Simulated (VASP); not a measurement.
Input of a VASP 6.6.1 run:

File INCAR:

```
SYSTEM = B3Sb2N
ALGO = Normal
EDIFF = 1E-6
ENCUT = 600
GGA = PE
GGA_COMPAT = .False.
ISIF = 2
ISMEAR = -1
LASPH = .True.
LCHARG = .True.
LELF = .True.
LREAL = .False.
LVHAR = .True.
LWAVE = .False.
NBANDS = 21
NELM = 120
PREC = Accurate
SIGMA = 0.02
```

KPOINTS

```
k-points
0
Gamma
  10 10 10
  0 0 0
```

POSCAR

```
B3Sb2N
1.0
   -1.7012974070      1.7012974070      7.2100548344
    1.7012974070     -1.7012974070      7.2100548344
    1.7012974070      1.7012974070     -7.2100548344
N B Sb
1 3 2
Direct
    0.0000000000      0.0000000000      0.0000000000
    0.5569933919      0.0569933919      0.5000000000
    0.2500000000      0.7500000000      0.5000000000
    0.9430066081      0.4430066081      0.5000000000
    0.6543042691      0.6543042691      0.0000000000
    0.3456957309      0.3456957309      0.0000000000
```

Potentials or basis: VASP PAW PBE potentials, release 64 (N, B, Sb).

The run is started by

```sh
$ cat potpaw_PBE.64/N/POTCAR potpaw_PBE.64/B/POTCAR potpaw_PBE.64/Sb/POTCAR > POTCAR
$ mpirun -np 1 vasp_std > vasp.out
```

Task: Estimate the largest force.

Result: 0.094 eV/Å.

Task: What does it give for the pressure?

Result: 0.7 GPa.

Task: Predict the band gap on the k mesh.

Result: Zero (bands 12 and 13 overlap by 0.31 eV).

Stress tensor (GPa, compression positive):
```
0.60 0.00 0.00
0.00 0.60 0.00
0.00 0.00 0.78
```

Caveat: semilocal functionals underestimate gaps, and a narrow one can read as zero; spin-orbit coupling is left out, which moves the levels of the heavy elements.

Timing: the PBE single point behind this (6 atoms in its input) took 22 min of wall time on one MPI rank of virtual AMD Turin. The host was shared with other jobs, which can slow a run.
